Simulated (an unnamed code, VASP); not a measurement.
One calculation of Li5Cl3, two programs

INCAR

```
SYSTEM = Li5Cl3
PREC     = Accurate       ! precision mode
ENCUT    = 600            ! plane-wave cutoff, eV
EDIFF    = 1E-6           ! SCF threshold, eV
ISMEAR   = 0              ! smearing method
SIGMA    = 0.1            ! smearing width, eV
LREAL    = .FALSE.        ! projectors in reciprocal space
LASPH    = .TRUE.         ! aspherical terms in the spheres
NELM     = 100            ! most SCF steps
ALGO     = Normal         ! electronic algorithm
ISIF     = 3              ! what is computed and relaxed
LWAVE    = .FALSE.        ! write WAVECAR
LCHARG   = .FALSE.        ! write CHGCAR
GGA      = PE             ! functional
IBRION   = 2              ! ionic algorithm
NSW      = 90             ! ionic steps
EDIFFG   = -0.04          ! ionic threshold
```

File KPOINTS:

```
Automatic mesh
0
G
  4 4 4
  0 0 0
```

POSCAR

```
Li5Cl3
1.0
   -3.2586610500      3.2586610500      3.2586610500
    3.2586610500     -3.2586610500      3.2586610500
    3.2586610500      3.2586610500     -3.2586610500
Li Cl
5 3
Direct
    0.5000000000      0.5000000000      0.5000000000
    0.0000000000      0.0000000000      0.5000000000
    0.0000000000      0.5000000000      0.0000000000
    0.5000000000      0.0000000000      0.0000000000
    0.0000000000      0.0000000000      0.0000000000
    0.0000000000      0.5000000000      0.5000000000
    0.5000000000      0.0000000000      0.5000000000
    0.5000000000      0.5000000000      0.0000000000
```

Input for the unnamed code:

```yaml
crystal:
  lattice:
    - [-3.25866105, 3.25866105, 3.25866105]
    - [3.25866105, -3.25866105, 3.25866105]
    - [3.25866105, 3.25866105, -3.25866105]
  atoms:
    - { symbol: Li, position: [0.5, 0.5, 0.5] }
    - { symbol: Li, position: [0.0, 0.0, 0.5] }
    - { symbol: Li, position: [0.0, 0.5, 0.0] }
    - { symbol: Li, position: [0.5, 0.0, 0.0] }
    - { symbol: Li, position: [0.0, 0.0, 0.0] }
    - { symbol: Cl, position: [0.0, 0.5, 0.5] }
    - { symbol: Cl, position: [0.5, 0.0, 0.5] }
    - { symbol: Cl, position: [0.5, 0.5, 0.0] }
basis:
  ecutwfc: 420
kpoints:
  mp_grid: { grid: [4, 4, 4] }
hamiltonian:
  xc: pbe
scf:
  occupations: { method: gaussian, width: 0.1 }
  lower_state_search: "off"
output:
  forces: true
  stress: true
  eigenvalues: true
relax:
  adjacent_minimum: "off"
  f_tol: 0.04
  max_steps: 70
  cell: { stress_tol: 0.4 }
```

Alike in both runs: task relaxation of cell and atoms; functional PBE; k mesh 4 × 4 × 4; occupations gaussian, width 0.1 eV; no spin polarisation.

|  | VASP | unnamed code |
| --- | --- | --- |
| version | VASP 6.6.1 | unnamed code |
| potentials or method | VASP PAW PBE potentials, release 64 (Li_sv, Cl) | scalar-relativistic, plane waves, PAW |
| plane-wave cutoff (eV) | 600 | 420 |
| valence electrons in the cell | 36 | 36 |

```csv
,VASP,unnamed code,unnamed code less VASP
"gap on the k mesh at the Fermi level, each at its own relaxed structure (eV)",none,none,-
relaxed volume (Å³/atom),19.21,19.20,-0.018
relaxed length of the cell vector where the two differ most in proportion (Å),5.845,5.843,-0.0019
```

A gap of «none» marks a metal or a gap that the smearing closes.

Noted on VASP's run: the cutoff is under 1.25 times that of the potentials, so the pressure is a little rough.

Cost of the runs:

|  | unnamed code | VASP |
| --- | --- | --- |
| wall time | 13 s | not given |
| run on | 1 thread | 1 core |
| processor | Arm Neoverse N1 | AMD EPYC 9R45 (Zen 5) |
| launch command | `dft run input.yaml --threads 1 --pin off --max-ram 2560MiB --backend cpu --events-out ev --progress --plain --runs-dir out` | `mpirun -np 1 vasp_std > vasp.out` |

Each run was timed once on a host shared with other jobs, which can slow it. The unnamed code's time covers its whole relaxation, of 3 steps. The unnamed code was a development build. These times show the scale of the cost.
